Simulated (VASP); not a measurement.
Co: relaxation of cell and atoms with PBEsol

The system is Co.

```
CELL_PARAMETERS angstrom
2.47056 0.00000 0.00000
-1.23528 2.13957 0.00000
0.00000 0.00000 8.08823
ATOMIC_POSITIONS crystal
Co 0.66667 0.33333 0.75000
Co 0.00000 0.00000 0.50000
Co 0.33333 0.66667 0.25000
Co 0.00000 0.00000 0.00000
```

```yaml
Program: VASP 6.6.1
Task: relaxation of cell and atoms
Functional: PBEsol
Potentials_or_basis: VASP PAW PBE potentials, release 64 (Co)
Cutoff: 600 eV
k_mesh: 12 × 12 × 4
Occupations: fermi-dirac, width 0.05 eV
Spin: collinear spin, ferromagnetic start
Starting_moments: "[2.0, 2.0, 2.0, 2.0] μB"
Target_pressure: 10 GPa
Dipole_correction: no
Further_INCAR_settings: ALGO = Normal; EDIFF = 1e-07; IBRION = 2; EDIFFG = -0.005; NSW = 80; ISIF = 3
```

| Item | Value |
| --- | --- |
| Relaxed volume | 9.96 Å³/atom |
| Relaxed cell | a = 2.422 Å, b = 2.422 Å, c = 7.848 Å, α = 90.00°, β = 90.00°, γ = 120.00° |
| Space group after relaxing (to 0.1 Å) | P6_3/mmc (No. 194) |
| Energy change on relaxing (the run minimises the enthalpy) | +4.1 meV/atom |
| Ionic steps | 9 |
| Pressure after relaxing | 10.0 GPa |
| Net moment | 6.18 μB per cell |
| Site moments | Co +1.55, +1.53 (each value once) μB |
| Valence electrons inside the program's atomic spheres | Co 8.45 |

Step by step:
```
step  energy change (eV)  largest force (eV/Å)  pressure (GPa)  volume (Å³)
   1              0.0000                0.0000           -6.59        42.75
   2              0.5880                0.0000           43.85        36.26
   3              0.0134                0.0000            9.50        39.91
   4              0.0177                0.0000           10.06        39.84
   5              0.0213                0.0000           10.46        39.79
   6              0.0198                0.0000           10.42        39.80
   7              0.0198                0.0000           10.40        39.80
   8              0.0119                0.0000            9.53        39.93
   9              0.0163                0.0000           10.00        39.86
```

Final structure:
```
Co
1.0
     2.42167    0.00000    0.00000
    -1.21084    2.09723    0.00000
     0.00000    0.00000    7.84763
Co
4
Direct
  0.66667 0.33333 0.75000
  0.00000 0.00000 0.50000
  0.33333 0.66667 0.25000
  0.00000 0.00000 0.00000
```

Levels at points of the mesh, in eV from the Fermi level:
Spin up:
| k point | band 19 | band 20 | band 21 | band 22 | band 23 | band 24 |
| --- | --- | --- | --- | --- | --- | --- |
| (0.00, 0.00, 0.00) | -1.42 | -1.05 | -1.05 | -0.60 | -0.60 | -0.27 |
| (0.50, 0.00, 0.00) | -0.34 | -0.32 | 0.23 | 1.41 | 2.77 | 3.41 |
| (0.00, 0.00, 0.50) | -1.58 | -1.58 | -0.80 | -0.80 | -0.80 | -0.80 |
| (0.50, 0.00, 0.50) | -0.38 | -0.38 | 1.42 | 1.42 | 3.06 | 3.06 |
Spin down:
```tsv
k point	band 12	band 13	band 14	band 15	band 16	band 17
(0.00, 0.00, 0.00)	-1.00	-1.00	-0.94	-0.94	-0.22	-0.03
(0.50, 0.00, 0.00)	-0.19	-0.16	0.54	1.24	1.27	1.31
(0.00, 0.00, 0.50)	-1.24	-1.11	-1.11	-1.11	-1.11	0.18
(0.50, 0.00, 0.50)	-0.96	-0.27	-0.27	0.86	0.86	1.26
```

It took 10 min on 1 thread of AMD EPYC 9R45 96-Core Processor (Zen 5), on a shared host, peak memory 0.24 GiB.

Caveat: the cell is relaxed towards a set pressure, so the run minimises the enthalpy, not the energy; the PAW data sets were made with another functional, which shifts forces and pressure a little.
